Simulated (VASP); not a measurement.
# Tl2F in VASP: notebook

Tl2F is run at these levels: PBE; tasks: single point.

Everything below comes from runs of VASP 6.6.1. Logs are shortened: lines on timing, memory, paths and dates and some standing lists are left out, and cuts for length are marked.

## Step 1: The cell of the first run

The typed cell holds 6 atoms: a = 6.725 Å, b = 5.822 Å, c = 6.731 Å, α = 90.00°, β = 90.00°, γ = 90.00°.

The cell was generated, and may not be a known phase.

## Step 2: Single point, PBE

File INCAR:

```
  PREC = Accurate
  ENCUT = 520
  EDIFF = 1E-6
  ISMEAR = 0
  SIGMA = 0.1
  LREAL = F
  LASPH = T
  NELM = 100
  ALGO = Normal
  ISIF = 2
  LWAVE = F
  LCHARG = T
  GGA = PE
  LELF = T
  LVHAR = T
  NBANDS = 42
```

File KPOINTS:

```
Automatic mesh
0
Gamma
  4 4 4
```

File POSCAR:

```
Tl2F
1.0
    6.7248377729      0.0000000000      0.0000000000
    0.0000000000      5.8219260077      0.0000000000
    0.0000000000      0.0000000000      6.7308646106
Tl F
4 2
Direct
    0.7375546210      0.0000000000      0.7379127622
    0.7375546210      0.0000000000      0.2620872378
    0.2624453790      0.0000000000      0.7379127622
    0.2624453790      0.0000000000      0.2620872378
    0.5000000000      0.7732034421      0.5000000000
    0.5000000000      0.2267965579      0.5000000000
```

Potentials or basis: VASP PAW PBE potentials, release 64 (Tl_d, F).

Command:

```console
$ cat potpaw_PBE.64/Tl_d/POTCAR potpaw_PBE.64/F/POTCAR > POTCAR
$ mpirun -np 1 vasp_std > vasp.out
```

OUTCAR:

```text
PREC = Accurate
   ENCUT = 520
   EDIFF = 1E-6
   ISMEAR = 0
   LREAL = F
   LASPH = T
   NELM = 100
   ISIF = 2
   GGA = PE

 ion  position               nearest neighbor table
   1  0.738  0.000  0.738-   5 2.62   6 2.62   3 3.20   2 3.20   2 3.53   3 3.53
   2  0.738  0.000  0.262-   5 2.62   6 2.62   4 3.20   1 3.20   1 3.53   4 3.53
   3  0.262  0.000  0.738-   5 2.62   6 2.62   1 3.20   4 3.20   4 3.53   1 3.53
   4  0.262  0.000  0.262-   5 2.62   6 2.62   2 3.20   3 3.20   3 3.53   2 3.53
   5  0.500  0.773  0.500-   1 2.62   2 2.62   3 2.62   4 2.62
   6  0.500  0.227  0.500-   1 2.62   2 2.62   3 2.62   4 2.62

  LATTYP: Found a simple orthorhombic cell.
 ALAT       =     5.8219260077
 B/A-ratio  =     1.1550881554
 C/A-ratio  =     1.1561233519

  Lattice vectors:

 A1 = (   0.0000000000,  -5.8219260077,   0.0000000000)
 A2 = (   6.7248377729,   0.0000000000,   0.0000000000)
 A3 = (   0.0000000000,   0.0000000000,   6.7308646106)

Analysis of symmetry for initial positions (statically):
=====================================================================
 Subroutine PRICEL returns:
 Original cell was already a primitive cell.

 Routine SETGRP: Setting up the symmetry group for a
 simple orthorhombic supercell.

 Subroutine GETGRP returns: Found  8 space group operations
 (whereof  8 operations were pure point group operations)
 out of a pool of  8 trial point group operations.

The static configuration has the point symmetry D_2h.

Analysis of symmetry for dynamics (positions and initial velocities):
=====================================================================
 Subroutine PRICEL returns:
 Original cell was already a primitive cell.

 Routine SETGRP: Setting up the symmetry group for a
 simple orthorhombic supercell.

 Subroutine GETGRP returns: Found  8 space group operations
 (whereof  8 operations were pure point group operations)
 out of a pool of  8 trial point group operations.

The dynamic configuration has the point symmetry D_2h.

 Subroutine INISYM returns: Found  8 space group operations
 (whereof  8 operations are pure point group operations),
 and found     1 'primitive' translations

----------------------------------------------------------------------------------------

                                     Primitive cell

  volume of cell :     263.5235

  direct lattice vectors                    reciprocal lattice vectors
     6.724837773  0.000000000  0.000000000     0.148702472  0.000000000  0.000000000
     0.000000000  5.821926008  0.000000000     0.000000000  0.171764464  0.000000000
     0.000000000  0.000000000  6.730864611     0.000000000  0.000000000  0.148569323

  length of vectors
     6.724837773  5.821926008  6.730864611     0.148702472  0.171764464  0.148569323

  position of ions in fractional coordinates (direct lattice)
     0.737554621  0.000000000  0.737912762
     0.737554621  0.000000000  0.262087238
     0.262445379  0.000000000  0.737912762
     0.262445379  0.000000000  0.262087238
     0.500000000  0.773203442  0.500000000
     0.500000000  0.226796558  0.500000000

  ion indices of the primitive-cell ions
   primitive index   ion index
                 1           1
                 2           2
                 3           3
                 4           4
                 5           5
                 6           6

----------------------------------------------------------------------------------------

 KPOINTS: Automatic mesh

Automatic generation of k-mesh.
 Grid dimensions read from file:
 generate k-points for:    4    4    4

 Generating k-lattice:

  Cartesian coordinates                     Fractional coordinates (reciprocal lattice)
     0.037175618  0.000000000  0.000000000     0.250000000  0.000000000  0.000000000
     0.000000000  0.042941116  0.000000000     0.000000000  0.250000000  0.000000000
     0.000000000  0.000000000  0.037142331     0.000000000  0.000000000  0.250000000

  Length of vectors
     0.037175618  0.042941116  0.037142331

  Shift w.r.t. Gamma in fractional coordinates (k-lattice)
     0.000000000  0.000000000  0.000000000

 Subroutine IBZKPT returns following result:
 ===========================================

 Found     27 irreducible k-points:

 Following reciprocal coordinates:
            Coordinates               Weight
  0.000000  0.000000  0.000000      1.000000
  0.250000  0.000000  0.000000      2.000000
  0.500000  0.000000  0.000000      1.000000
  0.000000  0.250000  0.000000      2.000000
  0.250000  0.250000  0.000000      4.000000
  0.500000  0.250000  0.000000      2.000000
[... 16 lines left out ...]
  0.250000  0.250000  0.500000      4.000000
  0.500000  0.250000  0.500000      2.000000
 [... further k-points ...]
   k-points           NKPTS =     27   k-points in BZ     NKDIM =     27   number of bands    NBANDS=     42
   number of dos      NEDOS =    301   number of ions     NIONS =      6
   total plane-waves  NPLWV = 120000
   dimension x,y,z NGX =    50 NGY =   48 NGZ =   50
   dimension x,y,z NGXF=   100 NGYF=   96 NGZF=  100
   ions per type =               4   2
   NGX,Y,Z   is equivalent  to a cutoff of  12.36, 13.71, 12.35 a.u.
   NGXF,Y,Z  is equivalent  to a cutoff of  24.72, 27.41, 24.70 a.u.
 SYSTEM =  unknown system
   PREC   = accura    normal or accurate (medium, high low for compatibility)
   ISTART =      0    job   : 0-new  1-cont  2-samecut
   ICHARG =      2    charge: 1-file 2-atom 10-const
   ISPIN  =      1    spin polarized calculation?
   LNONCOLLINEAR =      F non collinear calculations
   LSORBIT =      F    spin-orbit coupling
   LASPH  =      T    aspherical Exc in radial PAW
   ENCUT  =  520.0 eV  38.22 Ry    6.18 a.u.  12.50 10.82 12.51*2*pi/ulx,y,z
   NELM   =    100;   NELMIN=  2; NELMDL= -5     # of ELM steps
   EDIFF  = 0.1E-05   stopping-criterion for ELM
   LREAL  =      F    real-space projection
   EDIFFG = 0.1E-04   stopping-criterion for IOM
   NSW    =      0    number of steps for IOM
   IBRION =     -1    ionic relax: 0-MD 1-quasi-New 2-CG
   NFREE  =      0    steps in history (QN), initial steepest desc. (CG)
   ISIF   =      2    stress and relaxation
   ISYM   =      2    0-nonsym 1-usesym 2-fastsym
   POTIM  = 0.5000    time-step for ionic-motion
   TEBEG  =    0.0;   TEEND  =   0.0 temperature during run
   PSTRESS=    0.0 pullay stress
   NELECT =      66.0000    total number of electrons
   NUPDOWN=      -1.0000    fix difference up-down
   EMIN   =  10.00;   EMAX   =-10.00  energy-range for DOS
   EFERMI =   0.00;   METHOD = LEGACY
   ISMEAR =     0;   SIGMA  =   0.10  broadening in eV -4-tet -1-fermi 0-gaus
   EFERMI_NEDOS =   21; number of points for ismear=-14 and -15
   IALGO  =     38    algorithm
   IMIX   =      4    mixing-type and parameters
     AMIX     =   0.40;   BMIX     =  1.00
     AMIX_MAG =   1.60;   BMIX_MAG =  1.00
  volume/ion in A,a.u.               =      43.92       296.39
  Fermi-wavevector in a.u.,A,eV,Ry     =   1.031929  1.950062 14.488529  1.064877
  Thomas-Fermi vector in A             =   2.166101
   LORBIT       =      0    0 simple, 1 ext, 2 COOP (PROOUT), +10 PAW based schemes
   GGA     = PE    functional components
   LHFCALC =     F    Hartree Fock is set to
   AEXX    =    0.0000 exact exchange contribution
   IVDW    =     0    specifies the selected vdW correction
   LEPSILON=     F    determine dielectric tensor
   LRPA    =     F    only Hartree local field effects (RPA)
 non-spin polarized calculation
 Gauss-broadening in eV      SIGMA  =   0.10
  energy-cutoff  :      520.00
  volume of cell :      263.52
 maximum number of plane-waves:      7138
   NGX = 25   NGY = 21   NGZ = 25

 number of electron      65.9999977 magnetization

 Free energy of the ion-electron system (eV)
  ---------------------------------------------------
  ext. energy  EPLUGINS =         0.00000000
  ---------------------------------------------------
  free energy    TOTEN  =       -17.46934626 eV

  energy without entropy =      -17.46087266  energy(sigma->0) =      -17.46510946

 E-fermi :   1.4813     XC(G=0):  -6.5134

 val. band max:        1.4525621951   @ k =   0.0000   0.0000   0.0000
 cond. band min:       1.5615108736   @ k =   0.0000   0.2500   0.0000
 fundamental gap:      0.1089486786
 Fermi energy:         1.4812785546

 k-point     1 :       0.0000    0.0000    0.0000
  band No.  band energies     occupation
      1     -21.4515      2.00000
      2     -21.1651      2.00000
      3     -10.7860      2.00000
      4     -10.6430      2.00000
      5     -10.6380      2.00000
      6     -10.5862      2.00000
[... 34 lines left out ...]
     41       5.9388      0.00000
     42       7.4184      0.00000

 k-point     2 :       0.2500    0.0000    0.0000
  band No.  band energies     occupation
      1     -21.4515      2.00000
      2     -21.1653      2.00000
      3     -10.7434      2.00000
      4     -10.6458      2.00000
      5     -10.5650      2.00000
      6     -10.5505      2.00000
[... 34 lines left out ...]
     41       5.6795      0.00000
     42       6.4681      0.00000

 k-point     3 :       0.5000    0.0000    0.0000
  band No.  band energies     occupation
      1     -21.4513      2.00000
      2     -21.1652      2.00000
      3     -10.6993      2.00000
      4     -10.6601      2.00000
      5     -10.4774      2.00000
      6     -10.4742      2.00000
[... 34 lines left out ...]
     41       5.5271      0.00000
     42       5.7742      0.00000

 k-point     4 :       0.0000    0.2500    0.0000
  band No.  band energies     occupation
      1     -21.4377      2.00000
      2     -21.1805      2.00000
      3     -10.7860      2.00000
      4     -10.6429      2.00000
      5     -10.6378      2.00000
      6     -10.5846      2.00000
[... 844 lines left out ...]
     41       5.8148      0.00000
     42       5.8955      0.00000

 k-point    23 :       0.2500    0.2500    0.5000
  band No.  band energies     occupation
      1     -21.4372      2.00000
      2     -21.1804      2.00000
      3     -10.6285      2.00000
      4     -10.5860      2.00000
      5     -10.4631      2.00000
      6     -10.4512      2.00000
[... 34 lines left out ...]
     41       5.3250      0.00000
     42       5.4745      0.00000

 k-point    24 :       0.5000    0.2500    0.5000
  band No.  band energies     occupation
      1     -21.4370      2.00000
      2     -21.1803      2.00000
      3     -10.5225      2.00000
      4     -10.4638      2.00000
      5     -10.4581      2.00000
      6     -10.4464      2.00000
[... 34 lines left out ...]
     41       4.6474      0.00000
     42       5.3503      0.00000

 [... further k-points ...]

------------------------ aborting loop because EDIFF is reached ----------------------------------------

  FORCE on cell =-STRESS in cart. coord.  units (eV):
  Direction    XX          YY          ZZ          XY          YZ          ZX
  --------------------------------------------------------------------------------------
  -------------------------------------------------------------------------------------
  Total       -0.1232569      0.1576877     -0.2011375      0.0000000      0.0000000      0.0000000
  in kB       -0.7493804      0.9587140     -1.2228814      0.0000000      0.0000000      0.0000000
  external PRESSURE =      -0.3378492 kB  Pullay stress =       0.0000000 kB

 VOLUME and BASIS-vectors are now :
 -----------------------------------------------------------------------------
  energy-cutoff  :      520.00
  volume of cell :      263.52
      direct lattice vectors                 reciprocal lattice vectors
     6.724837773  0.000000000  0.000000000     0.148702472  0.000000000  0.000000000
     0.000000000  5.821926008  0.000000000     0.000000000  0.171764464  0.000000000
     0.000000000  0.000000000  6.730864611     0.000000000  0.000000000  0.148569323

 POSITION                                       TOTAL-FORCE (eV/Angst)
 -----------------------------------------------------------------------------------
      4.95994      0.00000      4.96679        -0.005696     -0.000000     -0.020094
      4.95994      0.00000      1.76407        -0.005696      0.000000      0.020094
      1.76490      0.00000      4.96679         0.005696      0.000000     -0.020094
      1.76490      0.00000      1.76407         0.005696      0.000000      0.020094
      3.36242      4.50153      3.36543         0.000000     -0.006203      0.000000
      3.36242      1.32039      3.36543         0.000000      0.006203      0.000000
 -----------------------------------------------------------------------------------
    total drift:                               -0.000000     -0.000000      0.000000

  FREE ENERGIE OF THE ION-ELECTRON SYSTEM (eV)
  ---------------------------------------------------
  free  energy   TOTEN  =       -17.4693462568 eV

  energy  without entropy=      -17.4608726609  energy(sigma->0) =      -17.46510946
```

Run time: 2.6 min. Hardware: 1 thread of Intel Xeon 6975P-C (Granite Rapids), shared host; peak memory 0.47 GiB.

What came out:

- Free energy: -17.4693 eV
- Pressure: 0.0 GPa
- Largest force: 0.021 eV/Å
- Band gap on the k mesh: zero (bands 33 and 34 overlap by 2.53 eV)

Forces in eV/Å, atoms in the order of the input:
```
Tl  -0.006  0.000 -0.020
Tl  -0.006  0.000  0.020
Tl   0.006  0.000 -0.020
Tl   0.006  0.000  0.020
F    0.000 -0.006  0.000
F    0.000  0.006  0.000
```

Stress tensor (GPa, compression positive):
```
-0.07  0.00  0.00
 0.00  0.10  0.00
 0.00  0.00 -0.12
```

Levels at points of the mesh, in eV from the Fermi level:
| k point | band 31 | band 32 | band 33 | band 34 | band 35 | band 36 |
| --- | --- | --- | --- | --- | --- | --- |
| (0.00, 0.00, 0.00) | -3.41 | -3.29 | -1.81 | -0.03 | 0.43 | 1.15 |
| (0.50, 0.00, 0.00) | -3.28 | -2.88 | -0.29 | -0.18 | 1.37 | 1.47 |
| (0.00, 0.50, 0.00) | -3.56 | -3.37 | -1.72 | -0.60 | 0.19 | 1.21 |
| (0.50, 0.50, 0.00) | -3.69 | -2.85 | -0.17 | -0.09 | 0.40 | 0.41 |
| (0.00, 0.00, 0.50) | -3.28 | -2.88 | -0.30 | -0.19 | 1.37 | 1.47 |
| (0.50, 0.00, 0.50) | -3.75 | -3.28 | 1.94 | 2.16 | 2.32 | 2.33 |
| (0.00, 0.50, 0.50) | -3.69 | -2.85 | -0.18 | -0.10 | 0.40 | 0.42 |
| (0.50, 0.50, 0.50) | -3.71 | -3.69 | 0.84 | 1.31 | 1.32 | 1.61 |

Caveat: spin-orbit coupling is left out, which moves the levels of the heavy elements.

(Part 1 of 2 ends here.)

The gap in the log of VASP goes by the Fermi energy; the results here count the filled bands.